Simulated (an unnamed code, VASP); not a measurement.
# AlBO2 in VASP and in the unnamed code

INCAR

```
PREC = Accurate ; ENCUT = 600
EDIFF = 1E-7 ; ISMEAR = 0
SIGMA = 0.1 ; LREAL = F
LASPH = T ; NELM = 100
ALGO = Normal ; ISIF = 3
LWAVE = F ; LCHARG = F
GGA = PE ; IBRION = 2
NSW = 90 ; EDIFFG = -0.04
```

The input KPOINTS:

```
regular mesh
0
Gamma
  6 6 2
```

Contents of POSCAR:

```
AlBO2
1.0
    2.0601566079     -2.4673252097      0.0000000000
    2.0601566079      2.4673252097      0.0000000000
   -1.0980979802      0.0000000000      7.5648717803
Al B O
2 2 4
Direct
    0.9016366895      0.1974894274      0.8115259133
    0.1974894274      0.9016366895      0.3115259133
    0.5615198061      0.8812078225      0.0051001372
    0.8812078225      0.5615198061      0.5051001372
    0.0013831874      0.6977018938      0.6857876591
    0.6977018938      0.0013831874      0.1857876591
    0.2248634091      0.5505585673      0.9964360903
    0.5505585673      0.2248634091      0.4964360903
```

Input for the unnamed code:

```yaml
crystal:
  lattice:
    - [2.0601566079, -2.4673252097, 0.0]
    - [2.0601566079, 2.4673252097, 0.0]
    - [-1.0980979802, 0.0, 7.5648717803]
  atoms:
    - { symbol: Al, position: [0.9016366895, 0.1974894274, 0.8115259133] }
    - { symbol: Al, position: [0.1974894274, 0.9016366895, 0.3115259133] }
    - { symbol: B, position: [0.5615198061, 0.8812078225, 0.0051001372] }
    - { symbol: B, position: [0.8812078225, 0.5615198061, 0.5051001372] }
    - { symbol: O, position: [0.0013831874, 0.6977018938, 0.6857876591] }
    - { symbol: O, position: [0.6977018938, 0.0013831874, 0.1857876591] }
    - { symbol: O, position: [0.2248634091, 0.5505585673, 0.9964360903] }
    - { symbol: O, position: [0.5505585673, 0.2248634091, 0.4964360903] }
basis:
  ecutwfc: 420
kpoints:
  mp_grid: { grid: [6, 6, 2] }
hamiltonian:
  xc: pbe
scf:
  occupations: { method: gaussian, width: 0.1 }
  lower_state_search: "off"
output:
  forces: true
  stress: true
  eigenvalues: true
relax:
  adjacent_minimum: "off"
  f_tol: 0.04
  max_steps: 70
  cell: { stress_tol: 0.4 }
```

Change from the starting cell: the structure that the rattled cell fell into.

Alike in both runs: task relaxation of cell and atoms; functional PBE; k mesh 6 × 6 × 2; occupations gaussian, width 0.1 eV; no spin polarisation.

```csv
,VASP,unnamed code
version,VASP 6.6.1,unnamed code
potentials or method,"VASP PAW PBE potentials, release 64 (Al, B, O), cutoff 600 eV","scalar-relativistic, plane waves, PAW"
valence electrons in the cell,36,36
```

```tsv
	VASP	unnamed code	unnamed code less VASP
gap on the k mesh at the Fermi level, each at its own relaxed structure (eV)	2.08	2.09	+0.013
relaxed volume (Å³/atom)	10.58	10.60	+0.019
relaxed length of the cell vector where the two differ most in proportion (Å)	3.358	3.362	+0.0043
```

How long it took:

- unnamed code: 108 s of wall time on 1 thread of an Arm Neoverse N1, started by `dft run input.yaml --threads 1 --pin off --max-ram 2048MiB --backend cpu --events-out ev --progress --plain --runs-dir out`.

Each run was timed once on a shared host, so it is rough. The unnamed code's time covers its whole relaxation, of 12 steps. The unnamed code was a development build. These times show the scale of the cost.
